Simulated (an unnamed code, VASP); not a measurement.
## ZnS7 in VASP and in the unnamed code

INCAR

```
SYSTEM = ZnS7
  PREC = Accurate
  ENCUT = 600
  EDIFF = 1E-6
  ISMEAR = 0
  SIGMA = 0.1
  LREAL = .False.
  LASPH = .True.
  NELM = 80
  ALGO = Normal
  ISIF = 3
  LWAVE = .False.
  LCHARG = .False.
  GGA = PE
  IBRION = 2
  NSW = 100
  EDIFFG = -0.01
```

Contents of KPOINTS:

```
regular mesh
0
Gamma
  6 6 4
  0 0 0
```

File POSCAR:

```
ZnS7
1.0
    4.7815237432      0.0000000000      0.0000000000
    0.0000000000      4.7815237432      0.0000000000
    0.0000000000      0.0000000000      8.5568790776
Zn S
1 7
Direct
    0.0000000000      0.0000000000      0.4601501287
    0.5000000000      0.0000000000      0.5057511805
    0.0000000000      0.5000000000      0.5057511805
    0.2758235808      0.2758235808      0.0405118545
    0.7241764192      0.7241764192      0.0405118545
    0.7241764192      0.2758235808      0.0405118545
    0.2758235808      0.7241764192      0.0405118545
    0.5000000000      0.5000000000      0.5708380125
```

Input for the unnamed code:

```yaml
crystal:
  lattice:
    - [4.7815237432, 0.0, 0.0]
    - [0.0, 4.7815237432, 0.0]
    - [0.0, 0.0, 8.5568790776]
  atoms:
    - { symbol: Zn, position: [0.0, 0.0, 0.4601501287] }
    - { symbol: S, position: [0.5, 0.0, 0.5057511805] }
    - { symbol: S, position: [0.0, 0.5, 0.5057511805] }
    - { symbol: S, position: [0.2758235808, 0.2758235808, 0.0405118545] }
    - { symbol: S, position: [0.7241764192, 0.7241764192, 0.0405118545] }
    - { symbol: S, position: [0.7241764192, 0.2758235808, 0.0405118545] }
    - { symbol: S, position: [0.2758235808, 0.7241764192, 0.0405118545] }
    - { symbol: S, position: [0.5, 0.5, 0.5708380125] }
basis:
  ecutwfc: 420
kpoints:
  mp_grid: { grid: [6, 6, 4] }
hamiltonian:
  xc: pbe
scf:
  occupations: { method: gaussian, width: 0.1 }
output:
  forces: true
  stress: true
  eigenvalues: true
relax:
  adjacent_minimum: "off"
  f_tol: 0.01
  max_steps: 80
  cell: { stress_tol: 0.05 }
```

Alike in both runs: task relaxation of cell and atoms; functional PBE; k mesh 6 × 6 × 4; occupations gaussian, width 0.1 eV; no spin polarisation.

|  | VASP | unnamed code |
| --- | --- | --- |
| version | VASP 6.6.1 | unnamed code |
| potentials or method | VASP PAW PBE potentials, release 64 (Zn, S) | scalar-relativistic, plane waves, PAW |
| plane-wave cutoff (eV) | 600 | 420 |
| valence electrons in the cell | 54 | 54 |

```tsv
	VASP	unnamed code	unnamed code less VASP
gap on the k mesh at the Fermi level, each at its own relaxed structure (eV)	none	none	-
relaxed volume (Å³/atom)	24.57	24.56	-0.014
relaxed length of the cell vector where the two differ most in proportion (Å)	8.533	8.571	+0.0382
```

A gap of «none» marks a metal or a gap that the smearing closes.

Cost of the runs:

- unnamed code: 63 s of wall time on 1 thread of an Arm Neoverse V2, started by `dft run input.yaml --threads 1 --pin off --max-ram 2560MiB --backend cpu --events-out ev --progress --plain --runs-dir out`.

Each run was timed once on a host shared with other jobs, which can slow it. The unnamed code's time covers its whole relaxation, of 4 steps. The unnamed code was a development build.
